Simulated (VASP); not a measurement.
# Li2SbMo3 (P-6m2) in VASP: relaxation of cell and atoms with PBE

Aim: the relaxation of cell and atoms of Li2SbMo3 with PBE.

Everything below comes from runs of VASP 6.6.1. Logs are shortened: lines on timing, memory, paths and dates and some standing lists are left out, and cuts for length are marked.

### 1 The cell of the first run

The structure is hexagonal, space group P-6m2 (No. 187). The conventional cell has a = 4.809 Å, b = 4.809 Å, c = 10.936 Å, α = 90.00°, β = 90.00°, γ = 120.00°. Li (site symmetry 3m) has 1 Sb at 2.73 Å and 3 Mo at 3.09 Å within 3.6 Å. Sb (site symmetry -6m2) has 2 Li at 2.73 Å within 3.6 Å. Within 3.1 Å of Mo (site symmetry mm2) lie 4 Mo at 2.32 to 2.48 Å and 2 Li at 3.09 Å.

### 2 Relaxation of cell and atoms, PBE

File INCAR:

```
SYSTEM = Li2SbMo3
PREC     = Accurate       ! precision mode
ENCUT    = 600            ! plane-wave cutoff, eV
EDIFF    = 1E-6           ! SCF threshold, eV
ISMEAR   = 0              ! smearing method
SIGMA    = 0.1            ! smearing width, eV
LREAL    = .False.        ! projectors in reciprocal space
LASPH    = .True.         ! aspherical terms in the spheres
NELM     = 80             ! most SCF steps
ALGO     = Fast           ! electronic algorithm
ISIF     = 3              ! what is computed and relaxed
LWAVE    = .False.        ! write WAVECAR
LCHARG   = .False.        ! write CHGCAR
GGA      = PE             ! functional
IBRION   = 2              ! ionic algorithm
NSW      = 100            ! ionic steps
EDIFFG   = -0.01          ! ionic threshold
```

File KPOINTS:

```
regular mesh
0
Gamma
  12 12 4
  0 0 0
```

File POSCAR:

```
Li2SbMo3
1.0
    4.8088886176      0.0000000000      0.0000000000
   -2.4044443088      4.1646197068      0.0000000000
    0.0000000000      0.0000000000     10.9358205680
Li Sb Mo
2 1 3
Direct
    0.0000000000      0.0000000000      0.2504406924
    0.0000000000      0.0000000000      0.7495593076
    0.0000000000      0.0000000000      0.5000000000
    0.1722279444      0.8277720556      0.0000000000
    0.1722279444      0.3444558888      0.0000000000
    0.6555441112      0.8277720556      0.0000000000
```

Potentials or basis: VASP PAW PBE potentials, release 64 (Li_sv, Sb, Mo_sv).

Run with:

```bash
cat potpaw_PBE.64/Li_sv/POTCAR potpaw_PBE.64/Sb/POTCAR potpaw_PBE.64/Mo_sv/POTCAR > POTCAR
mpirun -np 1 vasp_std > vasp.out
```

OUTCAR:

```text
SYSTEM = Li2SbMo3
   PREC = Accurate
   ENCUT = 600
   EDIFF = 1E-6
   ISMEAR = 0
   LREAL = .False.
   LASPH = .True.
   NELM = 80
   ISIF = 3
   GGA = PE
   IBRION = 2
   NSW = 100
   EDIFFG = -0.01

 ion  position               nearest neighbor table
   1  0.000  0.000  0.250-   3 2.73
   2  0.000  0.000  0.750-   3 2.73
   3  0.000  0.000  0.500-   1 2.73   2 2.73
   4  0.172  0.828  0.000-   5 2.32   6 2.32   5 2.48   6 2.48
   5  0.172  0.344  0.000-   4 2.32   6 2.32   4 2.48   6 2.48
   6  0.656  0.828  0.000-   5 2.32   4 2.32   5 2.48   4 2.48

  LATTYP: Found a hexagonal cell.
 ALAT       =     4.8088886176
 C/A-ratio  =     2.2740848120

  Lattice vectors:

 A1 = (   4.8088886176,   0.0000000000,   0.0000000000)
 A2 = (  -2.4044443088,   4.1646197068,   0.0000000000)
 A3 = (   0.0000000000,   0.0000000000,  10.9358205680)

Analysis of symmetry for initial positions (statically):
=====================================================================
 Subroutine PRICEL returns:
 Original cell was already a primitive cell.

 Routine SETGRP: Setting up the symmetry group for a
 hexagonal supercell.

 Subroutine GETGRP returns: Found 12 space group operations
 (whereof 12 operations were pure point group operations)
 out of a pool of 24 trial point group operations.

The static configuration has the point symmetry D_3h.

Analysis of symmetry for dynamics (positions and initial velocities):
=====================================================================
 Subroutine PRICEL returns:
 Original cell was already a primitive cell.

 Routine SETGRP: Setting up the symmetry group for a
 hexagonal supercell.

 Subroutine GETGRP returns: Found 12 space group operations
 (whereof 12 operations were pure point group operations)
 out of a pool of 24 trial point group operations.

The dynamic configuration has the point symmetry D_3h.

 Subroutine INISYM returns: Found 12 space group operations
 (whereof 12 operations are pure point group operations),
 and found     1 'primitive' translations

----------------------------------------------------------------------------------------

                                     Primitive cell

  volume of cell :     219.0138

[... 109 lines left out ...]
   EMIN   =  10.00;   EMAX   =-10.00  energy-range for DOS
   EFERMI =   0.00;   METHOD = LEGACY
   ISMEAR =     0;   SIGMA  =   0.10  broadening in eV -4-tet -1-fermi 0-gaus
   EFERMI_NEDOS =   21; number of points for ismear=-14 and -15
   IALGO  =     68    algorithm
   IMIX   =      4    mixing-type and parameters
     AMIX     =   0.40;   BMIX     =  1.00
     AMIX_MAG =   1.60;   BMIX_MAG =  1.00
  volume/ion in A,a.u.               =      36.50       246.33
  Fermi-wavevector in a.u.,A,eV,Ry     =   1.020179  1.927858 14.160465  1.040765
  Thomas-Fermi vector in A             =   2.153734
   LORBIT       =      0    0 simple, 1 ext, 2 COOP (PROOUT), +10 PAW based schemes
   GGA     = PE    functional components
   LHFCALC =     F    Hartree Fock is set to
   AEXX    =    0.0000 exact exchange contribution
   IVDW    =     0    specifies the selected vdW correction
   LEPSILON=     F    determine dielectric tensor
   LRPA    =     F    only Hartree local field effects (RPA)
 conjugate gradient relaxation of ions
 non-spin polarized calculation
 RMM-DIIS sequential band-by-band and
 Gauss-broadening in eV      SIGMA  =   0.10
  energy-cutoff  :      600.00
  volume of cell :      219.01
 maximum number of plane-waves:      7364
 NGX is ok and might be reduce to    40

--------------------------------------- Ionic step        1  -------------------------------------------

 number of electron      52.9999984 magnetization

 Free energy of the ion-electron system (eV)
  ---------------------------------------------------
  ext. energy  EPLUGINS =         0.00000000
  ---------------------------------------------------
  free energy    TOTEN  =       -31.70209457 eV

  energy without entropy =      -31.66770187  energy(sigma->0) =      -31.68489822

------------------------ aborting loop EDIFF was not reached (unconverged)  ----------------------------

  FORCE on cell =-STRESS in cart. coord.  units (eV):
  Direction    XX          YY          ZZ          XY          YZ          ZX
  --------------------------------------------------------------------------------------
  -------------------------------------------------------------------------------------
  Total        0.7116028      0.7116028      0.0347759      0.0000000     -0.0000000      0.0000000
  in kB        5.2056715      5.2056715      0.2544003      0.0000000     -0.0000000      0.0000000
  external PRESSURE =       3.5552478 kB  Pullay stress =       0.0000000 kB
[... 101 lines left out ...]
  FREE ENERGIE OF THE ION-ELECTRON SYSTEM (eV)
  ---------------------------------------------------
  free  energy   TOTEN  =       -31.7194578154 eV

  energy  without entropy=      -31.6797590125  energy(sigma->0) =      -31.69960841

[... ionic steps 4 to 7 ...]

--------------------------------------- Ionic step        8  -------------------------------------------

 number of electron      52.9999989 magnetization

------------------------ aborting loop because EDIFF is reached ----------------------------------------
[... 75 lines left out ...]
--------------------------------------- Ionic step       10  -------------------------------------------

 number of electron      52.9999989 magnetization

 Free energy of the ion-electron system (eV)
  ---------------------------------------------------
  ext. energy  EPLUGINS =         0.00000000
  ---------------------------------------------------
  free energy    TOTEN  =       -31.72548558 eV

  energy without entropy =      -31.68646886  energy(sigma->0) =      -31.70597722

 E-fermi :   1.3449     XC(G=0):  -7.2448

 val. band max:        1.3429685697   @ k =   0.2500   0.2500   0.2500
 cond. band min:       1.3509058223   @ k =   0.2500   0.2500   0.0000
 fundamental gap:      0.0079372526
 Fermi energy:         1.3448620341

 k-point     1 :       0.0000    0.0000    0.0000
  band No.  band energies     occupation
      1     -59.5823      2.00000
      2     -58.9284      2.00000
      3     -58.9284      2.00000
      4     -44.7894      2.00000
      5     -44.7893      2.00000
      6     -35.5411      2.00000
[... 805 lines left out ...]
     30       2.6819      0.00000
     31       3.0532      0.00000

 [... further k-points ...]
[... 5 lines left out ...]
  --------------------------------------------------------------------------------------
  -------------------------------------------------------------------------------------
  Total        0.0356498      0.0356498     -0.0296564      0.0000000      0.0000000      0.0000000
  in kB        0.2594142      0.2594142     -0.2158023      0.0000000      0.0000000      0.0000000
  external PRESSURE =       0.1010087 kB  Pullay stress =       0.0000000 kB
[... 21 lines left out ...]
  FREE ENERGIE OF THE ION-ELECTRON SYSTEM (eV)
  ---------------------------------------------------
  free  energy   TOTEN  =       -31.7254855795 eV

  energy  without entropy=      -31.6864688611  energy(sigma->0) =      -31.70597722

 reached required accuracy - stopping structural energy minimisation
```

CONTCAR:

```text
Li2SbMo3
   1.00000000000000
     4.8125854702574449    0.0000000000000000    0.0000000000000000
    -2.4062927351287224    4.1678212751153705    0.0000000000000000
     0.0000000000000000   -0.0000000000000000   10.9770549842123302
  Li              Sb              Mo
     2     1     3
Direct
     0.0000000000000000    0.0000000000000000    0.2509378956597000
     0.0000000000000000    0.0000000000000000    0.7490621043403001
     0.0000000000000000    0.0000000000000000    0.5000000000000000
     0.1682238473129445    0.8317761526870555    1.0000000000000000
     0.1682238473129445    0.3364476946258890    0.0000000000000000
     0.6635523053741109    0.8317761526870555    1.0000000000000000

  0.00000000E+00  0.00000000E+00  0.00000000E+00
  0.00000000E+00  0.00000000E+00  0.00000000E+00
  0.00000000E+00  0.00000000E+00  0.00000000E+00
  0.00000000E+00  0.00000000E+00  0.00000000E+00
  0.00000000E+00  0.00000000E+00  0.00000000E+00
  0.00000000E+00  0.00000000E+00  0.00000000E+00
```

It took 1.8 h on 1 thread of Intel Xeon 6975P-C (Granite Rapids), shared host; peak memory 0.72 GiB.

Results:

| Property | Result |
| --- | --- |
| Free energy | -31.7255 eV |
| Relaxed volume | 36.70 Å³/atom |
| Relaxed cell | a = 4.813 Å, b = 4.813 Å, c = 10.977 Å, α = 90.00°, β = 90.00°, γ = 120.00° |
| Space group after relaxing (to 0.1 Å) | P-6m2 (No. 187) |
| Energy gained by relaxing | 3.9 meV/atom |
| Ionic steps | 10 |
| Pressure after relaxing | 0.0 GPa |
| Largest force after relaxing | 0.007 eV/Å |
| Band gap on the k mesh | zero (an odd number of electrons rules out a gap without spin polarisation) |

Forces on the atoms (eV/Å):
```
Li   0.000  0.000  0.007
Li   0.000  0.000 -0.007
Sb   0.000  0.000  0.000
Mo   0.001  0.000  0.000
Mo   0.000  0.001  0.000
Mo  -0.001  0.000  0.000
```

The path:
| step | energy change (eV) | largest force (eV/Å) | pressure (GPa) | volume (Å³) |
| --- | --- | --- | --- | --- |
| 1 | 0.0000 | 0.4670 | 0.36 | 219.01 |
| 2 | -0.0173 | 0.1015 | -0.39 | 221.59 |
| 3 | -0.0174 | 0.1287 | -0.32 | 221.38 |
| 4 | -0.0232 | 0.0163 | 0.04 | 219.73 |
| 5 | -0.0232 | 0.0164 | 0.03 | 219.74 |
| 6 | -0.0233 | 0.0148 | 0.01 | 219.94 |
| 7 | -0.0234 | 0.0134 | -0.01 | 220.08 |
| 8 | -0.0234 | 0.0103 | -0.03 | 220.37 |
| 9 | -0.0234 | 0.0103 | -0.02 | 220.27 |
| 10 | -0.0234 | 0.0075 | 0.01 | 220.18 |

Final structure:
```
Li Sb Mo
1.0
     4.81259    0.00000    0.00000
    -2.40629    4.16782    0.00000
     0.00000    0.00000   10.97705
Li Sb Mo
2 1 3
Cartesian
  0.0000 0.0000 2.7546
  0.0000 0.0000 8.2225
  0.0000 0.0000 5.4885
  -1.1919 3.4667 10.9771
  0.0000 1.4023 0.0000
  1.1919 3.4667 10.9771
```

Levels at points of the mesh, in eV from the Fermi level:
| k point | band 24 | band 25 | band 26 | band 27 | band 28 | band 29 |
| --- | --- | --- | --- | --- | --- | --- |
| (0.00, 0.00, 0.00) | -1.32 | 0.19 | 0.90 | 0.90 | 1.52 | 1.52 |
| (0.50, 0.00, 0.00) | -0.65 | -0.29 | -0.04 | -0.03 | 0.26 | 0.45 |
| (0.00, 0.00, 0.50) | -1.06 | -0.19 | 0.92 | 0.92 | 1.49 | 1.49 |
| (0.50, 0.00, 0.50) | -0.62 | -0.36 | -0.04 | -0.04 | 0.25 | 0.48 |

Caveat: the cutoff is under 1.25 times the usual one of these potentials, so pressure, stress and relaxed cells hold a basis-set (Pulay) error; spin-orbit coupling is left out, which moves the levels of the heavy elements.
